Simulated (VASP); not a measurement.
# Ca17S16 (a cell with a defect) in VASP: single point with PBE

Aim: the single point of Ca17S16 (a cell with a defect) with PBE.

Everything below comes from runs of VASP 6.6.1. Logs are shortened: lines on timing, memory, paths and dates and some standing lists are left out, and cuts for length are marked.

**1. The cell of the first run**

The cell holds a defect, 33 atoms: a = 9.893 Å, b = 9.893 Å, c = 9.893 Å, α = 109.47°, β = 109.47°, γ = 109.47°.

**2. Single point, PBE, collinear spin (with an interstitial atom, then relaxed in part)**

Input file INCAR:

```
ALGO = Normal ; EDIFF = 1E-6
ENCUT = 400 ; GGA = PE
GGA_COMPAT = F ; ISIF = 2
ISMEAR = 0 ; ISPIN = 2
KPAR = 2 ; LASPH = T
LCHARG = F ; LORBIT = 11
LREAL = Auto ; LWAVE = F
MAGMOM = 0 0 0 0.111 0 0 0 0.111 0.111 0 0 0.111 0 0 0 0 0.111 0 0 0 0 0 0.111 0 0.111 0 0 0 0.111 0 0 0 0.111 ; NBANDS = 159
NCORE = 2 ; NELECT = 265.0
NELM = 200 ; PREC = Accurate
SIGMA = 0.01
```

Input file KPOINTS:

```
Automatic mesh
0
Gamma
  2 2 2
  0.5 0.5 0.5
```

Input file POSCAR:

```
Ca17S16
1.0
    5.7117999112      5.7117999112      5.7117999112
   -5.7117999112     -5.7117999112      5.7117999112
    5.7117999112     -5.7117999112     -5.7117999112
Ca S
17 16
Direct
    0.2500000000      0.2540751621      0.4976915320
    0.5040751621      0.0000000000      0.4976915320
    0.2500000000      0.4976915320      0.2540751621
    0.5457242702      0.2957242702      0.2957242702
    0.7476915320      0.0000000000      0.2540751621
    0.7523084680      0.7563836301      0.5023084680
    0.0063836301      0.5023084680      0.5023084680
    0.2500000000      1.0000000000      0.7042757298
    0.2500000000      0.7042757298      0.0000000000
    0.5040751621      0.4976915320      0.0000000000
    0.7476915320      0.2540751621      0.0000000000
   -0.0457242702      0.0000000000      0.0000000000
   -0.0040751621      0.7459248379      0.2436163699
    0.4936163699      0.7459248379      0.7459248379
    0.7523084680      0.5023084680      0.7563836301
   -0.0040751621      0.2436163699      0.7459248379
    0.2500000000      0.0000000000      0.0000000000
    0.5032644742      0.2532644742      0.7455322438
    0.7422677696      0.0000000000      0.7467355258
    0.5044677562      0.5077322304      0.5077322304
    0.7577322304      0.2544677562      0.5077322304
   -0.0032644742      0.0000000000      0.4922677696
   -0.0061917045      0.7438082955      0.7438082955
    0.2500000000      0.4922677696      0.7467355258
    0.5061917045      0.0000000000      0.0000000000
    0.5032644742      0.7455322438      0.2532644742
    0.7577322304      0.5077322304      0.2544677562
   -0.0044677562      0.2532644742      0.2532644742
    0.2500000000      0.0000000000      0.2561917045
    0.2500000000      0.7467355258      0.4922677696
    0.7422677696      0.7467355258      0.0000000000
   -0.0032644742      0.4922677696      0.0000000000
    0.2500000000      0.2561917045      0.0000000000
```

Potentials or basis: VASP PAW PBE potentials, release 64 (Ca_sv, S).

Run with:

```sh
cat potpaw_PBE.64/Ca_sv/POTCAR potpaw_PBE.64/S/POTCAR > POTCAR
mpirun -np 4 vasp_std > vasp.out
```

OUTCAR:

```text
EDIFF = 1E-6
   ENCUT = 400
   GGA = PE
   ISIF = 2
   ISMEAR = 0
   ISPIN = 2
   LASPH = T
   LORBIT = 11
   LREAL = Auto
   NELECT = 265.0
   NELM = 200
   PREC = Accurate

 ion  position               nearest neighbor table
   1  0.250  0.254  0.498-  24 2.78  29 2.83  28 2.85  20 2.85  22 2.87  18 2.87
   2  0.504  0.000  0.498-  19 2.78  29 2.83  26 2.85  21 2.85  18 2.87  30 2.87
   3  0.250  0.498  0.254-  30 2.78  33 2.83  28 2.85  20 2.85  32 2.87  26 2.87
   4  0.546  0.296  0.296-  20 2.68  21 2.68  27 2.68  17 2.93
   5  0.748  0.000  0.254-  22 2.78  25 2.83  26 2.85  21 2.85  28 2.87  31 2.87
   6  0.752  0.756  0.502-  26 2.78  23 2.83  22 2.85  19 2.85  20 2.87  27 2.87
   7  0.006  0.502  0.502-  28 2.78  23 2.83  30 2.85  24 2.85  21 2.87  27 2.87
   8  0.250  0.000  0.704-  18 2.68  22 2.68  30 2.68  17 2.93
   9  0.250  0.704  0.000-  24 2.68  26 2.68  32 2.68  17 2.93
  10  0.504  0.498  0.000-  31 2.78  33 2.83  18 2.85  27 2.85  26 2.87  24 2.87
  11  0.748  0.254  0.000-  32 2.78  25 2.83  18 2.85  27 2.85  28 2.87  19 2.87
  12  0.954  0.000  0.000-  19 2.68  28 2.68  31 2.68  17 2.93
  13  0.996  0.746  0.244-  27 2.78  29 2.83  31 2.85  32 2.85  22 2.87  30 2.87
  14  0.494  0.746  0.746-  20 2.78  25 2.83  30 2.85  24 2.85  19 2.87  31 2.87
  15  0.752  0.502  0.756-  18 2.78  23 2.83  31 2.85  32 2.85  21 2.87  20 2.87
  16  0.996  0.244  0.746-  21 2.78  33 2.83  22 2.85  19 2.85  32 2.87  24 2.87
  17  0.250  0.000  0.000-  23 2.53  25 2.53  29 2.53  33 2.53   4 2.93   8 2.93   9 2.93  12 2.93

  18  0.503  0.253  0.746-   8 2.68  15 2.78  11 2.85  10 2.85   1 2.87   2 2.87
  19  0.742  0.000  0.747-  12 2.68   2 2.78  16 2.85   6 2.85  14 2.87  11 2.87
  20  0.504  0.508  0.508-   4 2.68  14 2.78   1 2.85   3 2.85   6 2.87  15 2.87
  21  0.758  0.254  0.508-   4 2.68  16 2.78   5 2.85   2 2.85  15 2.87   7 2.87
  22  0.997  0.000  0.492-   8 2.68   5 2.78  16 2.85   6 2.85  13 2.87   1 2.87
  23  0.994  0.744  0.744-  17 2.53   7 2.83  15 2.83   6 2.83
  24  0.250  0.492  0.747-   9 2.68   1 2.78  14 2.85   7 2.85  16 2.87  10 2.87
  25  0.506  0.000  0.000-  17 2.53  11 2.83   5 2.83  14 2.83
  26  0.503  0.746  0.253-   9 2.68   6 2.78   2 2.85   5 2.85   3 2.87  10 2.87
  27  0.758  0.508  0.254-   4 2.68  13 2.78  11 2.85  10 2.85   7 2.87   6 2.87
  28  0.996  0.253  0.253-  12 2.68   7 2.78   1 2.85   3 2.85  11 2.87   5 2.87
  29  0.250  0.000  0.256-  17 2.53   2 2.83   1 2.83  13 2.83
  30  0.250  0.747  0.492-   8 2.68   3 2.78  14 2.85   7 2.85  13 2.87   2 2.87
  31  0.742  0.747  0.000-  12 2.68  10 2.78  13 2.85  15 2.85  14 2.87   5 2.87
  32  0.997  0.492  0.000-   9 2.68  11 2.78  13 2.85  15 2.85  16 2.87   3 2.87
  33  0.250  0.256  0.000-  17 2.53  10 2.83   3 2.83  16 2.83

  LATTYP: Found a body centered cubic cell.
 ALAT       =    11.4235998224

  Lattice vectors:

 A1 = (   5.7117999112,   5.7117999112,   5.7117999112)
 A2 = (  -5.7117999112,  -5.7117999112,   5.7117999112)
 A3 = (   5.7117999112,  -5.7117999112,  -5.7117999112)

Analysis of symmetry for initial positions (statically):
=====================================================================
 Subroutine PRICEL returns:
 Original cell was already a primitive cell.

 Routine SETGRP: Setting up the symmetry group for a
 body centered cubic supercell.

 Subroutine GETGRP returns: Found 24 space group operations
 (whereof  6 operations were pure point group operations)
 out of a pool of 48 trial point group operations.

The static configuration has the point symmetry C_3v.
 The point group associated with its full space group is T_d .

Analysis of symmetry for dynamics (positions and initial velocities):
=====================================================================
 Subroutine PRICEL returns:
 Original cell was already a primitive cell.

 Routine SETGRP: Setting up the symmetry group for a
 body centered cubic supercell.

 Subroutine GETGRP returns: Found 24 space group operations
 (whereof  6 operations were pure point group operations)
 out of a pool of 48 trial point group operations.

The dynamic configuration has the point symmetry C_3v.
 The point group associated with its full space group is T_d .

Analysis of structural, dynamic, and magnetic symmetry:
=====================================================================
 Subroutine PRICEL returns:
 Original cell was already a primitive cell.

 Routine SETGRP: Setting up the symmetry group for a
 body centered cubic supercell.

 Subroutine GETGRP returns: Found 24 space group operations
 (whereof  6 operations were pure point group operations)
 out of a pool of 48 trial point group operations.

The overall configuration has the point symmetry C_3v.
 The point group associated with its full space group is T_d .

 Subroutine INISYM returns: Found 24 space group operations
[... 126 lines left out ...]
 SYSTEM =  unknown system
   PREC   = accura    normal or accurate (medium, high low for compatibility)
   ISTART =      0    job   : 0-new  1-cont  2-samecut
   ICHARG =      2    charge: 1-file 2-atom 10-const
   ISPIN  =      2    spin polarized calculation?
   LNONCOLLINEAR =      F non collinear calculations
   LSORBIT =      F    spin-orbit coupling
   LASPH  =      T    aspherical Exc in radial PAW
   ENCUT  =  400.0 eV  29.40 Ry    5.42 a.u.  16.13 16.13 16.13*2*pi/ulx,y,z
   NELM   =    200;   NELMIN=  2; NELMDL= -5     # of ELM steps
   EDIFF  = 0.1E-05   stopping-criterion for ELM
   LREAL  =      T    real-space projection
   EDIFFG = 0.1E-04   stopping-criterion for IOM
   NSW    =      0    number of steps for IOM
[... 5 lines left out ...]
   TEBEG  =    0.0;   TEEND  =   0.0 temperature during run
   PSTRESS=    0.0 pullay stress
   NELECT =     265.0000    total number of electrons
   NUPDOWN=      -1.0000    fix difference up-down
   EMIN   =  10.00;   EMAX   =-10.00  energy-range for DOS
   EFERMI =   0.00;   METHOD = LEGACY
   ISMEAR =     0;   SIGMA  =   0.01  broadening in eV -4-tet -1-fermi 0-gaus
   EFERMI_NEDOS =   21; number of points for ismear=-14 and -15
   IALGO  =     38    algorithm
   IMIX   =      4    mixing-type and parameters
     AMIX     =   0.40;   BMIX     =  1.00
     AMIX_MAG =   1.60;   BMIX_MAG =  1.00
  volume/ion in A,a.u.               =      22.59       152.43
  Fermi-wavevector in a.u.,A,eV,Ry     =   1.159748  2.191607 18.300060  1.345017
  Thomas-Fermi vector in A             =   2.296338
   LORBIT       =     11    0 simple, 1 ext, 2 COOP (PROOUT), +10 PAW based schemes
   GGA     = PE    functional components
   LHFCALC =     F    Hartree Fock is set to
   AEXX    =    0.0000 exact exchange contribution
   IVDW    =     0    specifies the selected vdW correction
   LEPSILON=     F    determine dielectric tensor
   LRPA    =     F    only Hartree local field effects (RPA)
 spin polarized calculation
 Gauss-broadening in eV      SIGMA  =   0.01
  energy-cutoff  :      400.00
  volume of cell :      745.38
 maximum number of plane-waves:     13556
 NGX is ok and might be reduce to    70

 number of electron     265.0000009 magnetization       0.4998751

 Free energy of the ion-electron system (eV)
  ---------------------------------------------------
  ext. energy  EPLUGINS =         0.00000000
  ---------------------------------------------------
  free energy    TOTEN  =      -169.14882541 eV

  energy without entropy =     -169.14689708  energy(sigma->0) =     -169.14786124

 E-fermi :   5.4330     XC(G=0):  -9.3876

 val. band max:        5.4003237983   @ k =  -0.2500   0.2500   0.2500
 cond. band min:       5.4360399334   @ k =  -0.2500   0.2500   0.2500
 fundamental gap:      0.0357161351
 Fermi energy:         5.4329942687

 spin component 1

 k-point     1 :       0.2500    0.2500    0.2500
  band No.  band energies     occupation
      1     -36.5005      1.00000
      2     -36.4786      1.00000
      3     -36.4786      1.00000
      4     -36.4786      1.00000
      5     -36.2263      1.00000
      6     -36.1344      1.00000
[... 283 lines left out ...]
    143       7.0212      0.00000
    144       7.1587      0.00000
 Fermi energy:         5.4329942687

 spin component 2

 k-point     1 :       0.2500    0.2500    0.2500
  band No.  band energies     occupation
      1     -36.4892      1.00000
      2     -36.4673      1.00000
      3     -36.4673      1.00000
      4     -36.4673      1.00000
      5     -36.2150      1.00000
      6     -36.1260      1.00000
[... 283 lines left out ...]
    143       7.0458      0.00000
    144       7.1867      0.00000
 [bands above 144 left out]

------------------------ aborting loop because EDIFF is reached ----------------------------------------

  FORCE on cell =-STRESS in cart. coord.  units (eV):
  Direction    XX          YY          ZZ          XY          YZ          ZX
  --------------------------------------------------------------------------------------
  -------------------------------------------------------------------------------------
  Total        6.0978126      6.0978126      6.0978126      0.0000000     -0.0000000      0.0000000
  in kB       13.1070727     13.1070727     13.1070727      0.0000000     -0.0000000      0.0000000
  external PRESSURE =      13.1070727 kB  Pullay stress =       0.0000000 kB

 VOLUME and BASIS-vectors are now :
 -----------------------------------------------------------------------------
  energy-cutoff  :      400.00
  volume of cell :      745.38
      direct lattice vectors                 reciprocal lattice vectors
     5.711799911  5.711799911  5.711799911     0.087538080  0.000000000  0.087538080
    -5.711799911 -5.711799911  5.711799911     0.000000000 -0.087538080  0.087538080
     5.711799911 -5.711799911 -5.711799911     0.087538080 -0.087538080  0.000000000

 POSITION                                       TOTAL-FORCE (eV/Angst)
 -----------------------------------------------------------------------------------
      2.81944     -2.86599      0.03646        -0.000721      0.004036      0.000721
      5.72189      0.03646      0.03646        -0.004036      0.000721      0.000721
      0.03646     -2.86599      2.81944         0.000721      0.004036     -0.000721
      3.11707     -0.26117      3.11707        -0.006969      0.006969     -0.006969
      5.72189      2.81944      2.81944        -0.004036     -0.000721     -0.000721
      2.84581     -2.89236      5.74826         0.004036     -0.000721      0.000721
[... 25 lines left out ...]
      2.88142      2.88142      8.50489        -0.002074     -0.002074     -0.006771
     -0.03537     -0.03537      2.89127        -0.007342     -0.007342      0.007342
 -----------------------------------------------------------------------------------
    total drift:                               -0.000002      0.000002     -0.000003

  FREE ENERGIE OF THE ION-ELECTRON SYSTEM (eV)
  ---------------------------------------------------
  free  energy   TOTEN  =      -169.1488254086 eV

  energy  without entropy=     -169.1468970763  energy(sigma->0) =     -169.14786124

 total charge

# of ion       s       p       d       tot
------------------------------------------
    1        2.031   5.855   0.250   8.136
    2        2.031   5.855   0.250   8.136
    3        2.031   5.855   0.250   8.136
    4        2.039   5.854   0.288   8.180
    5        2.031   5.855   0.250   8.136
    6        2.031   5.855   0.250   8.136
[... 25 lines left out ...]
   32        1.314   2.476   0.000   3.790
   33        1.318   2.462   0.000   3.780
--------------------------------------------------
tot         55.642 139.116   4.621 199.380

 magnetization (x)

# of ion       s       p       d       tot
------------------------------------------
    1        0.000   0.000   0.009   0.010
    2        0.000   0.000   0.009   0.010
    3        0.000   0.000   0.009   0.010
    4        0.000   0.000   0.012   0.013
    5        0.000   0.000   0.009   0.010
    6        0.000   0.000   0.009   0.010
[... 25 lines left out ...]
   32       -0.000  -0.003   0.000  -0.003
   33       -0.000  -0.002   0.000  -0.002
--------------------------------------------------
tot         -0.001  -0.039   0.175   0.135
```

It took 2.8 min on 4 MPI ranks of Intel Xeon 6975P-C (Granite Rapids), shared host; peak memory 0.62 GiB.

Results:

```
Free energy                                           : -169.1488 eV
Largest force                                         : 0.013 eV/Å
Net moment                                            : 0.50 μB per cell
Valence electrons inside the program's atomic spheres : Ca 8.14, 8.18, 8.43 (each value once); S 3.79, 3.78 (each value once)
```

Forces on the atoms (eV/Å):
```
Ca  -0.001  0.004  0.001
Ca  -0.004  0.001  0.001
Ca   0.001  0.004 -0.001
Ca  -0.007  0.007 -0.007
Ca  -0.004 -0.001 -0.001
Ca   0.004 -0.001  0.001
Ca   0.001 -0.004  0.001
Ca   0.007 -0.007 -0.007
Ca  -0.007 -0.007  0.007
Ca   0.001  0.001 -0.004
Ca  -0.001 -0.001 -0.004
Ca   0.007  0.007  0.007
Ca  -0.001  0.001  0.004
Ca  -0.001 -0.004 -0.001
Ca   0.001 -0.001  0.004
Ca   0.004  0.001 -0.001
Ca   0.000  0.000  0.000
S    0.002 -0.002  0.007
S   -0.007  0.002  0.002
S   -0.002 -0.007 -0.002
S    0.007  0.002 -0.002
S   -0.007 -0.002 -0.002
S   -0.007  0.007 -0.007
S   -0.002  0.007  0.002
S    0.007  0.007  0.007
S    0.007 -0.002  0.002
S   -0.002  0.002  0.007
S    0.002 -0.007  0.002
S    0.007 -0.007 -0.007
S    0.002  0.007 -0.002
S    0.002  0.002 -0.007
S   -0.002 -0.002 -0.007
S   -0.007 -0.007  0.007
```

Levels at points of the mesh, in eV from the Fermi level:
Spin up:
```tsv
k point	band 130	band 131	band 132	band 133	band 134	band 135
(0.25, 0.25, 0.25)	-3.20	-3.20	-3.20	0.85	0.85	0.85
```
Spin down:
```tsv
k point	band 128	band 129	band 130	band 131	band 132	band 133	band 134	band 135	band 136	band 137
(0.25, 0.25, 0.25)	-3.28	-3.28	-3.20	-3.20	-3.20	0.88	0.88	0.88	0.99	0.99
```

Caveat: the k points lie up to 0.39 Å⁻¹ apart; the cell carries a net charge on a neutralising background, which shifts energy and pressure; the cell differs from its parent crystal (with an interstitial atom, then relaxed in part); the cell is charged against a uniform background, so pressure and absolute levels hang on convention.
